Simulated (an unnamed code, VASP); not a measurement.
**CdSe: VASP beside the unnamed code**

Contents of POSCAR:

```
CdSe
1.0
    4.0193504367      0.0000000000      0.0000000000
   -2.0096752184      3.4808595849      0.0000000000
    0.0000000000      0.0000000000      6.4303353645
Cd Se
2 2
Direct
    0.0000000000      0.0000000000      0.0000000000
    0.0000000000      0.0000000000      0.5000000000
    0.3333333333      0.6666666667      0.2500000000
    0.6666666667      0.3333333333      0.7500000000
```

INCAR.step1

```
SYSTEM = CdSe
ALGO = Normal
EDIFF = 1E-5
ENCUT = 520
GGA = PE
ISIF = 2
ISMEAR = -1
KPAR = 4
LASPH = .True.
LCHARG = .False.
LREAL = .False.
LWAVE = .True.
NBANDS = 26
NELM = 100
PREC = Accurate
SIGMA = 0.02
```

INCAR.step2

```
SYSTEM = CdSe
ALGO = Normal
EDIFF = 1E-6
ENCUT = 520
GGA = PE
HFSCREEN = 0.2079
ISIF = 2
ISMEAR = -1
ISTART = 1
KPAR = 4
LASPH = .True.
LCHARG = .False.
LHFCALC = .True.
LREAL = .False.
LWAVE = .False.
NBANDS = 26
NELM = 100
PREC = Accurate
PRECFOCK = Normal
SIGMA = 0.02
```

KPOINTS

```
k-points
0
Gamma
  6 6 4
  0 0 0
```

Input for the unnamed code:

```yaml
crystal:
  lattice:
    - [4.0193504367, 0.0, 0.0]
    - [-2.0096752184, 3.4808595849, 0.0]
    - [0.0, 0.0, 6.4303353645]
  atoms:
    - { symbol: Cd, position: [0.0, 0.0, 0.0] }
    - { symbol: Cd, position: [0.0, 0.0, 0.5] }
    - { symbol: Se, position: [0.3333333333, 0.6666666667, 0.25] }
    - { symbol: Se, position: [0.6666666667, 0.3333333333, 0.75] }
kpoints:
  mp_grid: { grid: [6, 6, 4] }
  band_path:
    path:
      - [0.0, 0.0, 0.0]
      - [0.5, 0.0, 0.0]
      - [0.3333333333, 0.3333333333, 0.0]
      - [0.0, 0.0, 0.5]
      - [0.5, 0.0, 0.5]
      - [0.3333333333, 0.3333333333, 0.5]
      - [0.0, 0.1666666667, 0.0]
    npoints: 1
hamiltonian:
  xc: hse06
scf:
  occupations: { method: fermi_dirac, width: 0.02 }
  n_extra_bands: 5
output:
  forces: true
  stress: true
  eigenvalues: true
```

Change from the starting cell: uniaxial_z strain -3.4%.

Alike in both runs: task single point; functional HSE06; k mesh 6 × 6 × 4; occupations fermi-dirac, width 0.02 eV; no spin polarisation.

|  | VASP | unnamed code |
| --- | --- | --- |
| version | VASP 6.6.1 | unnamed code |
| potentials or method | VASP PAW PBE potentials, release 64 (Cd, Se) | plane waves, PAW |
| plane-wave cutoff (eV) | 520 | 420 |
| valence electrons in the cell | 36 | 72 |

```csv
,VASP,unnamed code,unnamed code less VASP
gap on the k mesh at the Fermi level (eV),0.97,0.97,+0.009
pressure (GPa),3.0,2.7,-0.28
"traceless stress, the component that is largest in VASP (GPa)",1.68,1.68,+0.005
```

VASP's potentials hold 36 valence electrons a cell and the unnamed code's 72, so a difference there can come from the potentials and not from the codes. The unnamed code's warnings: stress exchange threshold loose, stress scf threshold loose.
